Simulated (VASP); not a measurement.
A run of VASP 6.6.1:

The input INCAR:

```
PREC = Accurate ; ENCUT = 520
EDIFF = 1E-7 ; ISMEAR = 0
SIGMA = 0.03 ; LREAL = F
LASPH = T ; NELM = 100
ALGO = Normal ; ISIF = 2
LWAVE = F ; LCHARG = T
GGA = PE ; LELF = T
LVHAR = T ; NBANDS = 44
```

The input KPOINTS:

```
regular mesh
0
Gamma
  12 12 2
```

Contents of POSCAR:

```
Ge2Sb2Te5
1.0
    4.6483901573      0.0000000000      0.0000000000
   -2.3241950786      4.0256239629      0.0000000000
    0.0000000000      0.0000000000     16.4362427571
Ge Sb Te
2 2 5
Direct
    0.0000000000      0.0000000000      0.3314713560
    0.0000000000      0.0000000000      0.6685286440
    0.3333333333      0.6666666667      0.1121550832
    0.6666666667      0.3333333333      0.8878449168
    0.0000000000      0.0000000000      0.0000000000
    0.3333333333      0.6666666667      0.7913602895
    0.6666666667      0.3333333333      0.2086397105
    0.3333333333      0.6666666667      0.4097504733
    0.6666666667      0.3333333333      0.5902495267
```

Potentials or basis: VASP PAW PBE potentials, release 64 (Ge_d, Sb, Te).

Launch:

```console
$ cat potpaw_PBE.64/Ge_d/POTCAR potpaw_PBE.64/Sb/POTCAR potpaw_PBE.64/Te/POTCAR > POTCAR
$ mpirun -np 1 vasp_std > vasp.out
```

Hardware: 1 thread of Intel Xeon 8259CL, with other jobs on the host.

How long does it take, and how much memory?

Wall time 28 min on 1 thread of Intel Xeon 8259CL, with other jobs on the host, peak memory 0.71 GiB. Counts: scf iterations 16, k points 38.
